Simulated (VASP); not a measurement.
A run of VASP 6.6.1 is set up as follows.

INCAR

```
  PREC = Accurate
  ENCUT = 500
  EDIFF = 1E-6
  ISMEAR = 0
  SIGMA = 0.1
  LREAL = False
  LASPH = True
  NELM = 120
  ALGO = Normal
  ISIF = 2
  LWAVE = False
  LCHARG = True
  GGA = CA
  LELF = True
  LVHAR = True
  NBANDS = 12
  GGA_COMPAT = False
```

KPOINTS

```
Automatic mesh
0
Gamma
  8 8 8
```

Contents of POSCAR:

```
Ta
1.0
   -1.6234893960      1.6234893960      1.6234893960
    1.6234893960     -1.6234893960      1.6234893960
    1.6234893960      1.6234893960     -1.6234893960
Ta
1
Direct
    0.0000000000      0.0000000000      0.0000000000
```

Potentials or basis: VASP PAW LDA potentials, release 64 (Ta_pv).

Command:

```bash
$ cat potpaw_LDA.64/Ta_pv/POTCAR > POTCAR
$ mpirun -np 1 vasp_std > vasp.out
```

Problem. Estimate the pressure.

Solution. 1.0 GPa.

Problem. Estimate the band gap on the k mesh.

Solution. Zero (an odd number of electrons rules out a gap without spin polarisation).

Caveat: spin-orbit coupling is left out, which moves the levels of the heavy elements.

The LDA single point behind this took 4.3 s (wall time) on one MPI rank of Intel Xeon 8481C. The host was shared with other jobs, which can slow a run.
